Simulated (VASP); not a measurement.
# SiO2 (P4_12_12) in VASP: single point with PBE

Aim: the single point of SiO2 with PBE.

Program: VASP 6.6.1. These are calculated values, not measurements. Logs are shortened: lines on timing, memory, paths and dates and some standing lists are left out, and cuts for length are marked.

### 1 The cell of the first run

It takes space group P4_12_12 (No. 92, tetragonal). The conventional cell has a = 5.081 Å, b = 5.081 Å, c = 7.094 Å, α = 90.00°, β = 90.00°, γ = 90.00°. Within 2.2 Å of Si (site symmetry 2) lie 4 O at 1.63 Å. Within 2.2 Å of O (site symmetry 1) lie 2 Si at 1.63 Å.

### 2 Single point, PBE

File INCAR:

```
SYSTEM = SiO2
PREC     = Accurate       ! precision mode
ENCUT    = 600            ! plane-wave cutoff, eV
EDIFF    = 1E-6           ! SCF threshold, eV
ISMEAR   = -1             ! smearing method
SIGMA    = 0.01           ! smearing width, eV
LREAL    = .False.        ! projectors in reciprocal space
LASPH    = .True.         ! aspherical terms in the spheres
NELM     = 120            ! most SCF steps
ALGO     = Normal         ! electronic algorithm
ISIF     = 2              ! what is computed and relaxed
LWAVE    = .False.        ! write WAVECAR
LCHARG   = .True.         ! write CHGCAR
GGA      = PE             ! functional
LELF     = .True.         ! ELF
LVHAR    = .True.       
NBANDS   = 82             ! bands
GGA_COMPAT= .False.
```

File KPOINTS:

```
Automatic mesh
0
Gamma
  1 1 1
  0.25 0.25 0.25
```

File POSCAR:

```
SiO2
1.0
    0.0000000000      5.0813926245      7.0944097522
    5.0813926245      0.0000000000      7.0944097522
    5.0813926245      5.0813926245      0.0000000000
Si O
8 16
Direct
    0.2500000000      0.2500000000      0.4557662946
    0.7500000000      0.7500000000      0.9557662946
    0.0807662946      0.6692337054      0.1250000000
    0.5807662946      0.1692337054      0.6250000000
    0.4192337054      0.8307662946      0.3750000000
    0.9192337054      0.3307662946      0.8750000000
    0.0000000000      0.0000000000      0.2942337054
    0.5000000000      0.5000000000      0.7942337054
    0.0892867349      0.2360795005      0.6696805068
    0.5892867349      0.7360795005      0.1696805068
    0.4860795005      0.3392867349      0.7549532578
    0.9860795005      0.8392867349      0.2549532578
    0.4107132651      0.2639204995      0.4950467422
    0.9107132651      0.7639204995      0.9950467422
    0.2053194932      0.8700467422      0.3889204995
    0.7053194932      0.3700467422      0.8889204995
    0.0139204995      0.1607132651      0.0803194932
    0.5139204995      0.6607132651      0.5803194932
    0.3799532578      0.0446805068      0.3610795005
    0.8799532578      0.5446805068      0.8610795005
    0.2946805068      0.6299532578      0.9642867349
    0.7946805068      0.1299532578      0.4642867349
    0.1200467422      0.4553194932      0.2857132651
    0.6200467422      0.9553194932      0.7857132651
```

Potentials or basis: VASP PAW PBE potentials, release 64 (Si, O).

Run with:

```
$ cat potpaw_PBE.64/Si/POTCAR potpaw_PBE.64/O/POTCAR > POTCAR
$ mpirun -np 1 vasp_std > vasp.out
```

OUTCAR:

```text
SYSTEM = SiO2
   PREC = Accurate
   ENCUT = 600
   EDIFF = 1E-6
   ISMEAR = -1
   LREAL = .False.
   LASPH = .True.
   NELM = 120
   ISIF = 2
   GGA = PE

 ion  position               nearest neighbor table
   1  0.250  0.250  0.456-   9 1.63  13 1.63  23 1.63  19 1.63   5 3.13   6 3.13   3 3.13   4 3.13

   2  0.750  0.750  0.956-  10 1.63  14 1.63  24 1.63  20 1.63   5 3.13   6 3.13   3 3.13   4 3.13

   3  0.081  0.669  0.125-  21 1.63  23 1.63  12 1.63  14 1.63   1 3.13   2 3.13   7 3.13   8 3.13

   4  0.581  0.169  0.625-  22 1.63  24 1.63  11 1.63  13 1.63   1 3.13   2 3.13   7 3.13   8 3.13

   5  0.419  0.831  0.375-  15 1.63  19 1.63  18 1.63  10 1.63   1 3.13   2 3.13   7 3.13   8 3.13

   6  0.919  0.331  0.875-  16 1.63  20 1.63  17 1.63   9 1.63   1 3.13   2 3.13   7 3.13   8 3.13

   7  0.000  0.000  0.294-  17 1.63  12 1.63  22 1.63  15 1.63   5 3.13   6 3.13   3 3.13   4 3.13

   8  0.500  0.500  0.794-  18 1.63  11 1.63  21 1.63  16 1.63   5 3.13   6 3.13   3 3.13   4 3.13

   9  0.089  0.236  0.670-   1 1.63   6 1.63
  10  0.589  0.736  0.170-   2 1.63   5 1.63
  11  0.486  0.339  0.755-   8 1.63   4 1.63
  12  0.986  0.839  0.255-   7 1.63   3 1.63
  13  0.411  0.264  0.495-   1 1.63   4 1.63
  14  0.911  0.764  0.995-   2 1.63   3 1.63
[... 8 lines left out ...]
  23  0.120  0.455  0.286-   3 1.63   1 1.63
  24  0.620  0.955  0.786-   4 1.63   2 1.63

  LATTYP: Found a body centered tetragonal cell.
 ALAT       =     7.1861743653
 C/A-ratio  =     1.9744607886

  Lattice vectors:

 A1 = (  -5.0813926245,   0.0000000000,   7.0944097522)
 A2 = (   5.0813926245,   0.0000000000,   7.0944097522)
 A3 = (   0.0000000000,   5.0813926245,  -7.0944097522)

Analysis of symmetry for initial positions (statically):
=====================================================================
 Subroutine PRICEL returns following result:

  LATTYP: Found a simple tetragonal cell.
 ALAT       =     5.0813926245
 C/A-ratio  =     1.3961546128

  Lattice vectors:

 A1 = (   5.0813926245,   0.0000000000,   0.0000000000)
 A2 = (   0.0000000000,   5.0813926245,   0.0000000000)
 A3 = (   0.0000000000,   0.0000000000,   7.0944097522)

   2 primitive cells build up your supercell.

 Routine SETGRP: Setting up the symmetry group for a
 body centered tetragonal supercell.

 Subroutine GETGRP returns: Found  8 space group operations
 (whereof  2 operations were pure point group operations)
 out of a pool of 16 trial point group operations.

The static configuration has the point symmetry C_2 .
 The point group associated with its full space group is D_4 .

Analysis of symmetry for dynamics (positions and initial velocities):
=====================================================================
 Subroutine PRICEL returns following result:

  LATTYP: Found a simple tetragonal cell.
 ALAT       =     5.0813926245
 C/A-ratio  =     1.3961546128

  Lattice vectors:

 A1 = (   5.0813926245,   0.0000000000,   0.0000000000)
 A2 = (   0.0000000000,   5.0813926245,   0.0000000000)
 A3 = (   0.0000000000,   0.0000000000,   7.0944097522)

   2 primitive cells build up your supercell.

 Routine SETGRP: Setting up the symmetry group for a
 body centered tetragonal supercell.

 Subroutine GETGRP returns: Found  8 space group operations
 (whereof  2 operations were pure point group operations)
 out of a pool of 16 trial point group operations.

The dynamic configuration has the point symmetry C_2 .
 The point group associated with its full space group is D_4 .

 Subroutine INISYM returns: Found  8 space group operations
 (whereof  2 operations are pure point group operations),
 and found     2 'primitive' translations

----------------------------------------------------------------------------------------

                                     Primitive cell

  volume of cell :     183.1816

  direct lattice vectors                    reciprocal lattice vectors
     5.081392625  0.000000000  0.000000000     0.196796444  0.000000000  0.000000000
     0.000000000  5.081392625  0.000000000     0.000000000  0.196796444  0.000000000
     0.000000000  0.000000000  7.094409752     0.000000000  0.000000000  0.140956053

  length of vectors
     5.081392625  5.081392625  7.094409752     0.196796444  0.196796444  0.140956053

  position of ions in fractional coordinates (direct lattice)
     0.705766295  0.705766295  0.500000000
     0.794233705  0.205766295  0.750000000
     0.205766295  0.794233705  0.250000000
     0.294233705  0.294233705  0.000000000
     0.905760007  0.758967242  0.325366235
     0.094239993  0.241032758  0.825366235
     0.758967242  0.905760007  0.674633765
     0.258967242  0.594239993  0.075366235
     0.241032758  0.094239993  0.174633765
     0.405760007  0.741032758  0.424633765
     0.594239993  0.258967242  0.924633765
     0.741032758  0.405760007  0.575366235

  ion indices of the primitive-cell ions
   primitive index   ion index
                 1           1
                 2           4
                 3           5
                 4           7
                 5           9
                 6          11
                 7          13
                 8          15
                 9          17
                10          19
                11          22
                12          23

----------------------------------------------------------------------------------------

 KPOINTS: Automatic mesh

Automatic generation of k-mesh.
 Grid dimensions read from file:
 generate k-points for:    1    1    1

 Generating k-lattice:

  Cartesian coordinates                     Fractional coordinates (reciprocal lattice)
    -0.098398222  0.098398222  0.070478027     1.000000000 -0.000000000  0.000000000
     0.098398222 -0.098398222  0.070478027    -0.000000000  1.000000000  0.000000000
     0.098398222  0.098398222 -0.070478027     0.000000000  0.000000000  1.000000000

  Length of vectors
     0.155985809  0.155985809  0.155985809

  Shift w.r.t. Gamma in fractional coordinates (k-lattice)
     0.250000000  0.250000000  0.250000000

 Subroutine IBZKPT returns following result:
 ===========================================

 Found      1 irreducible k-points:

 Following reciprocal coordinates:
            Coordinates               Weight
  0.250000  0.250000  0.250000      8.000000
   k-points           NKPTS =      1   k-points in BZ     NKDIM =      1   number of bands    NBANDS=     82
   number of dos      NEDOS =    301   number of ions     NIONS =     24
   total plane-waves  NPLWV = 294000
   dimension x,y,z NGX =    70 NGY =   70 NGZ =   60
   dimension x,y,z NGXF=   140 NGYF=  140 NGZF=  120
   ions per type =               8  16
   NGX,Y,Z   is equivalent  to a cutoff of  13.34, 13.34, 13.88 a.u.
   NGXF,Y,Z  is equivalent  to a cutoff of  26.67, 26.67, 27.76 a.u.
 SYSTEM =  SiO2
   PREC   = accura    normal or accurate (medium, high low for compatibility)
   ISTART =      0    job   : 0-new  1-cont  2-samecut
   ICHARG =      2    charge: 1-file 2-atom 10-const
   ISPIN  =      1    spin polarized calculation?
   LNONCOLLINEAR =      F non collinear calculations
   LSORBIT =      F    spin-orbit coupling
   LASPH  =      T    aspherical Exc in radial PAW
   ENCUT  =  600.0 eV  44.10 Ry    6.64 a.u.  17.43 17.43 14.35*2*pi/ulx,y,z
   NELM   =    120;   NELMIN=  2; NELMDL= -5     # of ELM steps
   EDIFF  = 0.1E-05   stopping-criterion for ELM
   LREAL  =      F    real-space projection
   EDIFFG = 0.1E-04   stopping-criterion for IOM
   NSW    =      0    number of steps for IOM
   IBRION =     -1    ionic relax: 0-MD 1-quasi-New 2-CG
   NFREE  =      0    steps in history (QN), initial steepest desc. (CG)
   ISIF   =      2    stress and relaxation
   ISYM   =      2    0-nonsym 1-usesym 2-fastsym
   POTIM  = 0.5000    time-step for ionic-motion
   TEBEG  =    0.0;   TEEND  =   0.0 temperature during run
   PSTRESS=    0.0 pullay stress
   NELECT =     128.0000    total number of electrons
   NUPDOWN=      -1.0000    fix difference up-down
   EMIN   =  10.00;   EMAX   =-10.00  energy-range for DOS
   EFERMI =   0.00;   METHOD = LEGACY
   ISMEAR =    -1;   SIGMA  =   0.01  broadening in eV -4-tet -1-fermi 0-gaus
   EFERMI_NEDOS =   21; number of points for ismear=-14 and -15
   IALGO  =     38    algorithm
   IMIX   =      4    mixing-type and parameters
     AMIX     =   0.40;   BMIX     =  1.00
     AMIX_MAG =   1.60;   BMIX_MAG =  1.00
  volume/ion in A,a.u.               =      15.27       103.01
  Fermi-wavevector in a.u.,A,eV,Ry     =   1.153031  2.178912 18.088673  1.329480
  Thomas-Fermi vector in A             =   2.289678
   LORBIT       =      0    0 simple, 1 ext, 2 COOP (PROOUT), +10 PAW based schemes
   GGA     = PE    functional components
   LHFCALC =     F    Hartree Fock is set to
   AEXX    =    0.0000 exact exchange contribution
   IVDW    =     0    specifies the selected vdW correction
   LEPSILON=     F    determine dielectric tensor
   LRPA    =     F    only Hartree local field effects (RPA)
 non-spin polarized calculation
  energy-cutoff  :      600.00
  volume of cell :      366.36
 maximum number of plane-waves:     12237
 NGX is ok and might be reduce to    70

 number of electron     127.9999984 magnetization

 Free energy of the ion-electron system (eV)
  ---------------------------------------------------
  ext. energy  EPLUGINS =         0.00000000
  ---------------------------------------------------
  free energy    TOTEN  =      -189.90449741 eV

  energy without entropy =     -189.90449741  energy(sigma->0) =     -189.90449741

 E-fermi :  -0.1253     XC(G=0):  -8.1081

 val. band max:       -0.3770363372   @ k =   0.2500   0.2500   0.2500
 cond. band min:       5.6260257725   @ k =   0.2500   0.2500   0.2500
 fundamental gap:      6.0030621097
 Fermi energy:        -0.1253426999

 k-point     1 :       0.2500    0.2500    0.2500
  band No.  band energies     occupation
      1     -19.5248      2.00000
      2     -19.0151      2.00000
      3     -18.9174      2.00000
      4     -18.9048      2.00000
      5     -18.5593      2.00000
      6     -18.5079      2.00000
[... 68 lines left out ...]
     75       9.2170      0.00000
     76       9.2750      0.00000
 [bands above 76 left out]

------------------------ aborting loop because EDIFF is reached ----------------------------------------

  FORCE on cell =-STRESS in cart. coord.  units (eV):
  Direction    XX          YY          ZZ          XY          YZ          ZX
  --------------------------------------------------------------------------------------
  -------------------------------------------------------------------------------------
  Total       -0.3457584     -0.3457584     -0.3042942      0.0000000      0.0000000      0.0000000
  in kB       -1.5120687     -1.5120687     -1.3307377      0.0000000      0.0000000      0.0000000
  external PRESSURE =      -1.4516250 kB  Pullay stress =       0.0000000 kB

 VOLUME and BASIS-vectors are now :
 -----------------------------------------------------------------------------
  energy-cutoff  :      600.00
  volume of cell :      366.36
      direct lattice vectors                 reciprocal lattice vectors
     0.000000000  5.081392625  7.094409752    -0.098398222  0.098398222  0.070478027
     5.081392625  0.000000000  7.094409752     0.098398222 -0.098398222  0.070478027
     5.081392625  5.081392625  0.000000000     0.098398222  0.098398222 -0.070478027

 POSITION                                       TOTAL-FORCE (eV/Angst)
 -----------------------------------------------------------------------------------
      3.58628      3.58628      3.54720        -0.014692     -0.014692     -0.000000
      8.66767      8.66767     10.64161        -0.014692     -0.014692     -0.000000
      4.03581      1.04558      5.32081         0.014692     -0.014692     -0.000000
      4.03581      6.12697      5.32081         0.014692     -0.014692     -0.000000
      6.12697      4.03581      8.86801        -0.014692      0.014692     -0.000000
      6.12697      9.11721      8.86801        -0.014692      0.014692     -0.000000
[... 16 lines left out ...]
      3.76548      2.06183      4.08188        -0.003337      0.012407      0.019668
      8.84687      7.14322     11.17629        -0.003337      0.012407      0.019668
 -----------------------------------------------------------------------------------
    total drift:                               -0.000029      0.000029      0.000000

  FREE ENERGIE OF THE ION-ELECTRON SYSTEM (eV)
  ---------------------------------------------------
  free  energy   TOTEN  =      -189.9044974114 eV

  energy  without entropy=     -189.9044974113  energy(sigma->0) =     -189.90449741
```

It took 2.5 min on 1 thread of Intel Xeon 8481C, shared host; peak memory 0.59 GiB.

What came out:

* Free energy: -189.9045 eV
* Pressure: -0.1 GPa
* Largest force: 0.023 eV/Å

Forces in eV/Å, atoms in the order of the input:
```
Si  -0.015 -0.015  0.000
Si  -0.015 -0.015  0.000
Si   0.015 -0.015  0.000
Si   0.015 -0.015  0.000
Si  -0.015  0.015  0.000
Si  -0.015  0.015  0.000
Si   0.015  0.015  0.000
Si   0.015  0.015  0.000
O    0.012  0.003  0.020
O    0.012  0.003  0.020
O   -0.012 -0.003  0.020
O   -0.012 -0.003  0.020
O    0.003  0.012 -0.020
O    0.003  0.012 -0.020
O    0.003 -0.012  0.020
O    0.003 -0.012  0.020
O   -0.003 -0.012 -0.020
O   -0.003 -0.012 -0.020
O    0.012 -0.003 -0.020
O    0.012 -0.003 -0.020
O   -0.012  0.003 -0.020
O   -0.012  0.003 -0.020
O   -0.003  0.012  0.020
O   -0.003  0.012  0.020
```

Caveat: the k points lie up to 0.98 Å⁻¹ apart, too coarse for converged energies, forces and pressures.
